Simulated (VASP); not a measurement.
# RaCl2 (Fm-3m) in VASP: further runs

RaCl2 is run at these levels: PBEsol; tasks: single point.

Everything below comes from runs of VASP 6.6.1. Logs are shortened: lines on timing, memory, paths and dates and some standing lists are left out, and cuts for length are marked.

**1. The cell of the first run**

Symmetry: Fm-3m, No. 225, cubic system. The conventional cell has a = 8.007 Å, b = 8.007 Å, c = 8.007 Å, α = 90.00°, β = 90.00°, γ = 90.00°. Within 4.6 Å of Ra (site symmetry m-3m) lie 8 Cl at 3.47 Å. Within 4.6 Å of Cl (site symmetry -43m) lie 4 Ra at 3.47 Å and 6 Cl at 4.00 Å.

**2. Single point, PBEsol**

INCAR

```
SYSTEM = RaCl2
PREC = Accurate
ENCUT = 520
EDIFF = 1E-6
ISMEAR = 0
SIGMA = 0.1
LREAL = .False.
LASPH = .True.
NELM = 80
ALGO = Normal
ISIF = 2
LWAVE = .False.
LCHARG = .False.
GGA = PS
NBANDS = 19
```

KPOINTS

```
Automatic mesh
0
Gamma
  4 4 4
  0 0 0
```

POSCAR

```
RaCl2
1.0
    0.0000000000      4.0035261217      4.0035261217
    4.0035261217      0.0000000000      4.0035261217
    4.0035261217      4.0035261217      0.0000000000
Ra Cl
1 2
Direct
    0.0000000000      0.0000000000      0.0000000000
    0.2500000000      0.2500000000      0.2500000000
    0.7500000000      0.7500000000      0.7500000000
```

Potentials or basis: VASP PAW PBE potentials, release 64 (Ra_sv, Cl).

Command:

```console
$ cat potpaw_PBE.64/Ra_sv/POTCAR potpaw_PBE.64/Cl/POTCAR > POTCAR
$ mpirun -np 1 vasp_std > vasp.out
```

OUTCAR:

```text
SYSTEM = RaCl2
   PREC = Accurate
   ENCUT = 520
   EDIFF = 1E-6
   ISMEAR = 0
   LREAL = .False.
   LASPH = .True.
   NELM = 80
   ISIF = 2
   GGA = PS

 ion  position               nearest neighbor table
   1  0.000  0.000  0.000-
   2  0.250  0.250  0.250-
   3  0.750  0.750  0.750-

  LATTYP: Found a face centered cubic cell.
 ALAT       =     8.0070522434

  Lattice vectors:

 A1 = (   0.0000000000,   4.0035261217,   4.0035261217)
 A2 = (   4.0035261217,   0.0000000000,   4.0035261217)
 A3 = (   4.0035261217,   4.0035261217,   0.0000000000)

Analysis of symmetry for initial positions (statically):
=====================================================================
 Subroutine PRICEL returns:
 Original cell was already a primitive cell.

 Routine SETGRP: Setting up the symmetry group for a
 face centered cubic supercell.

 Subroutine GETGRP returns: Found 48 space group operations
 (whereof 48 operations were pure point group operations)
 out of a pool of 48 trial point group operations.

The static configuration has the point symmetry O_h .

Analysis of symmetry for dynamics (positions and initial velocities):
=====================================================================
 Subroutine PRICEL returns:
 Original cell was already a primitive cell.

 Routine SETGRP: Setting up the symmetry group for a
 face centered cubic supercell.

 Subroutine GETGRP returns: Found 48 space group operations
 (whereof 48 operations were pure point group operations)
 out of a pool of 48 trial point group operations.

The dynamic configuration has the point symmetry O_h .

 Subroutine INISYM returns: Found 48 space group operations
 (whereof 48 operations are pure point group operations),
 and found     1 'primitive' translations

----------------------------------------------------------------------------------------

                                     Primitive cell

  volume of cell :     128.3388

  direct lattice vectors                    reciprocal lattice vectors
     0.000000000  4.003526122  4.003526122    -0.124889906  0.124889906  0.124889906
     4.003526122  0.000000000  4.003526122     0.124889906 -0.124889906  0.124889906
     4.003526122  4.003526122  0.000000000     0.124889906  0.124889906 -0.124889906

  length of vectors
     5.661840939  5.661840939  5.661840939     0.216315662  0.216315662  0.216315662

  position of ions in fractional coordinates (direct lattice)
     0.000000000  0.000000000  0.000000000
     0.250000000  0.250000000  0.250000000
     0.750000000  0.750000000  0.750000000

  ion indices of the primitive-cell ions
   primitive index   ion index
                 1           1
                 2           2
                 3           3

----------------------------------------------------------------------------------------

 KPOINTS: Automatic mesh

Automatic generation of k-mesh.
 Grid dimensions read from file:
 generate k-points for:    4    4    4

 Generating k-lattice:

  Cartesian coordinates                     Fractional coordinates (reciprocal lattice)
    -0.031222476  0.031222476  0.031222476     0.250000000  0.000000000  0.000000000
     0.031222476 -0.031222476  0.031222476     0.000000000  0.250000000  0.000000000
     0.031222476  0.031222476 -0.031222476     0.000000000  0.000000000  0.250000000

  Length of vectors
     0.054078916  0.054078916  0.054078916

  Shift w.r.t. Gamma in fractional coordinates (k-lattice)
     0.000000000  0.000000000  0.000000000

 Subroutine IBZKPT returns following result:
 ===========================================

 Found      8 irreducible k-points:

 Following reciprocal coordinates:
            Coordinates               Weight
  0.000000  0.000000  0.000000      1.000000
  0.250000  0.000000  0.000000      8.000000
  0.500000  0.000000  0.000000      4.000000
  0.250000  0.250000  0.000000      6.000000
  0.500000  0.250000  0.000000     24.000000
 -0.250000  0.250000  0.000000     12.000000
  0.500000  0.500000  0.000000      3.000000
 -0.250000  0.500000  0.250000      6.000000
   k-points           NKPTS =      8   k-points in BZ     NKDIM =      8   number of bands    NBANDS=     19
   number of dos      NEDOS =    301   number of ions     NIONS =      3
   total plane-waves  NPLWV =  74088
   dimension x,y,z NGX =    42 NGY =   42 NGZ =   42
   dimension x,y,z NGXF=    84 NGYF=   84 NGZF=   84
   ions per type =               1   2
   NGX,Y,Z   is equivalent  to a cutoff of  12.33, 12.33, 12.33 a.u.
   NGXF,Y,Z  is equivalent  to a cutoff of  24.66, 24.66, 24.66 a.u.
 SYSTEM =  RaCl2
   PREC   = accura    normal or accurate (medium, high low for compatibility)
   ISTART =      0    job   : 0-new  1-cont  2-samecut
   ICHARG =      2    charge: 1-file 2-atom 10-const
   ISPIN  =      1    spin polarized calculation?
   LNONCOLLINEAR =      F non collinear calculations
   LSORBIT =      F    spin-orbit coupling
   LASPH  =      T    aspherical Exc in radial PAW
   ENCUT  =  520.0 eV  38.22 Ry    6.18 a.u.  10.53 10.53 10.53*2*pi/ulx,y,z
   NELM   =     80;   NELMIN=  2; NELMDL= -5     # of ELM steps
   EDIFF  = 0.1E-05   stopping-criterion for ELM
   LREAL  =      F    real-space projection
   EDIFFG = 0.1E-04   stopping-criterion for IOM
   NSW    =      0    number of steps for IOM
   IBRION =     -1    ionic relax: 0-MD 1-quasi-New 2-CG
   NFREE  =      0    steps in history (QN), initial steepest desc. (CG)
   ISIF   =      2    stress and relaxation
   ISYM   =      2    0-nonsym 1-usesym 2-fastsym
   POTIM  = 0.5000    time-step for ionic-motion
   TEBEG  =    0.0;   TEEND  =   0.0 temperature during run
   PSTRESS=    0.0 pullay stress
   NELECT =      24.0000    total number of electrons
   NUPDOWN=      -1.0000    fix difference up-down
   EMIN   =  10.00;   EMAX   =-10.00  energy-range for DOS
   EFERMI =   0.00;   METHOD = LEGACY
   ISMEAR =     0;   SIGMA  =   0.10  broadening in eV -4-tet -1-fermi 0-gaus
   EFERMI_NEDOS =   21; number of points for ismear=-14 and -15
   IALGO  =     38    algorithm
   IMIX   =      4    mixing-type and parameters
     AMIX     =   0.40;   BMIX     =  1.00
     AMIX_MAG =   1.60;   BMIX_MAG =  1.00
  volume/ion in A,a.u.               =      42.78       288.69
  Fermi-wavevector in a.u.,A,eV,Ry     =   0.936180  1.769123 11.924589  0.876433
  Thomas-Fermi vector in A             =   2.063163
   LORBIT       =      0    0 simple, 1 ext, 2 COOP (PROOUT), +10 PAW based schemes
   GGA     = PS    functional components
   LHFCALC =     F    Hartree Fock is set to
   AEXX    =    0.0000 exact exchange contribution
   IVDW    =     0    specifies the selected vdW correction
   LEPSILON=     F    determine dielectric tensor
   LRPA    =     F    only Hartree local field effects (RPA)
 non-spin polarized calculation
 Gauss-broadening in eV      SIGMA  =   0.10
  energy-cutoff  :      520.00
  volume of cell :      128.34
 maximum number of plane-waves:      3479
   NGX = 21   NGY = 21   NGZ = 21

 number of electron      24.0000000 magnetization

 Free energy of the ion-electron system (eV)
  ---------------------------------------------------
  ext. energy  EPLUGINS =         0.00000000
  ---------------------------------------------------
  free energy    TOTEN  =       -12.70780755 eV

  energy without entropy =      -12.70780755  energy(sigma->0) =      -12.70780755

 E-fermi :  -0.6693     XC(G=0):  -7.2818

 val. band max:       -1.1986213507   @ k =   0.5000   0.5000   0.0000
 cond. band min:       3.2066242587   @ k =   0.0000   0.0000   0.0000
 fundamental gap:      4.4052456094
 Fermi energy:        -0.6692631924

 k-point     1 :       0.0000    0.0000    0.0000
  band No.  band energies     occupation
      1     -28.6834      2.00000
      2     -13.4753      2.00000
      3     -13.2002      2.00000
      4     -10.2950      2.00000
      5     -10.2950      2.00000
      6     -10.2950      2.00000
[... 11 lines left out ...]
     18       7.3273      0.00000
     19       7.8993      0.00000

 k-point     2 :       0.2500    0.0000    0.0000
  band No.  band energies     occupation
      1     -28.6825      2.00000
      2     -13.4771      2.00000
      3     -13.2505      2.00000
      4     -10.3059      2.00000
      5     -10.3059      2.00000
      6     -10.2339      2.00000
[... 11 lines left out ...]
     18       6.9898      0.00000
     19       7.1712      0.00000

 k-point     3 :       0.5000    0.0000    0.0000
  band No.  band energies     occupation
      1     -28.6816      2.00000
      2     -13.4374      2.00000
      3     -13.3448      2.00000
      4     -10.3168      2.00000
      5     -10.3168      2.00000
      6     -10.1659      2.00000
[... 11 lines left out ...]
     18       6.7904      0.00000
     19       6.7904      0.00000

 k-point     4 :       0.2500    0.2500    0.0000
  band No.  band energies     occupation
      1     -28.6822      2.00000
      2     -13.4914      2.00000
      3     -13.2505      2.00000
      4     -10.3211      2.00000
      5     -10.3211      2.00000
      6     -10.1935      2.00000
[... 11 lines left out ...]
     18       6.7580      0.00000
     19       7.4720      0.00000

 k-point     5 :       0.5000    0.2500    0.0000
  band No.  band energies     occupation
      1     -28.6813      2.00000
      2     -13.4584      2.00000
      3     -13.3385      2.00000
      4     -10.3319      2.00000
      5     -10.2909      2.00000
      6     -10.1654      2.00000
[... 11 lines left out ...]
     18       6.6421      0.00000
     19       7.6162      0.00000

 k-point     6 :      -0.2500    0.2500    0.0000
  band No.  band energies     occupation
      1     -28.6816      2.00000
      2     -13.4503      2.00000
      3     -13.3313      2.00000
      4     -10.3169      2.00000
      5     -10.2637      2.00000
      6     -10.2204      2.00000
[... 11 lines left out ...]
     18       6.8162      0.00000
     19       7.7451      0.00000

 k-point     7 :       0.5000    0.5000    0.0000
  band No.  band energies     occupation
      1     -28.6810      2.00000
      2     -13.5067      2.00000
      3     -13.2995      2.00000
      4     -10.3469      2.00000
      5     -10.3469      2.00000
      6     -10.0878      2.00000
[... 11 lines left out ...]
     18       6.7692      0.00000
     19       6.7743      0.00000

 k-point     8 :      -0.2500    0.5000    0.2500
  band No.  band energies     occupation
      1     -28.6810      2.00000
      2     -13.4076      2.00000
      3     -13.4076      2.00000
      4     -10.3475      2.00000
      5     -10.2122      2.00000
      6     -10.2122      2.00000
[... 11 lines left out ...]
     18       6.7643      0.00000
     19       8.3341      0.00000

------------------------ aborting loop because EDIFF is reached ----------------------------------------

  FORCE on cell =-STRESS in cart. coord.  units (eV):
  Direction    XX          YY          ZZ          XY          YZ          ZX
  --------------------------------------------------------------------------------------
  -------------------------------------------------------------------------------------
  Total       -3.3714327     -3.3714327     -3.3714327      0.0000000     -0.0000000      0.0000000
  in kB      -42.0888516    -42.0888516    -42.0888516      0.0000000     -0.0000000      0.0000000
  external PRESSURE =     -42.0888516 kB  Pullay stress =       0.0000000 kB

 VOLUME and BASIS-vectors are now :
 -----------------------------------------------------------------------------
  energy-cutoff  :      520.00
  volume of cell :      128.34
      direct lattice vectors                 reciprocal lattice vectors
     0.000000000  4.003526122  4.003526122    -0.124889906  0.124889906  0.124889906
     4.003526122  0.000000000  4.003526122     0.124889906 -0.124889906  0.124889906
     4.003526122  4.003526122  0.000000000     0.124889906  0.124889906 -0.124889906

 POSITION                                       TOTAL-FORCE (eV/Angst)
 -----------------------------------------------------------------------------------
      0.00000      0.00000      0.00000        -0.000000      0.000000      0.000000
      2.00176      2.00176      2.00176        -0.000000     -0.000000     -0.000000
      6.00529      6.00529      6.00529         0.000000      0.000000      0.000000
 -----------------------------------------------------------------------------------
    total drift:                               -0.000000     -0.000000     -0.000000

  FREE ENERGIE OF THE ION-ELECTRON SYSTEM (eV)
  ---------------------------------------------------
  free  energy   TOTEN  =       -12.7078075453 eV

  energy  without entropy=      -12.7078075453  energy(sigma->0) =      -12.70780755
```

It took 18 s on 1 thread of Intel Xeon Platinum 8488C (Sapphire Rapids), shared host; peak memory 0.25 GiB.

What came out:

| Property | Result |
| --- | --- |
| Free energy | -12.7078 eV |
| Pressure | -4.2 GPa |
| Band gap on the k mesh | 4.41 eV (least direct gap 4.49 eV) |

Levels at points of the mesh, in eV from the valence-band top:
```csv
k point,band 9,band 10,band 11,band 12,band 13,band 14,band 15,band 16
"(0.00, 0.00, 0.00)",-1.12,-0.08,-0.08,-0.08,4.41,6.21,6.21,8.53
"(0.50, 0.00, 0.00)",-0.77,-0.54,-0.38,-0.38,6.50,6.62,6.62,7.11
"(0.50, 0.50, 0.00)",-0.76,-0.18,-0.18,0.00,5.64,6.44,7.41,7.80
```

Caveat: the cell stands under tension; the PAW data sets were made with another functional, which shifts forces and pressure a little; spin-orbit coupling is left out, which moves the levels of the heavy elements.

(Continued in part 2 of 2.)
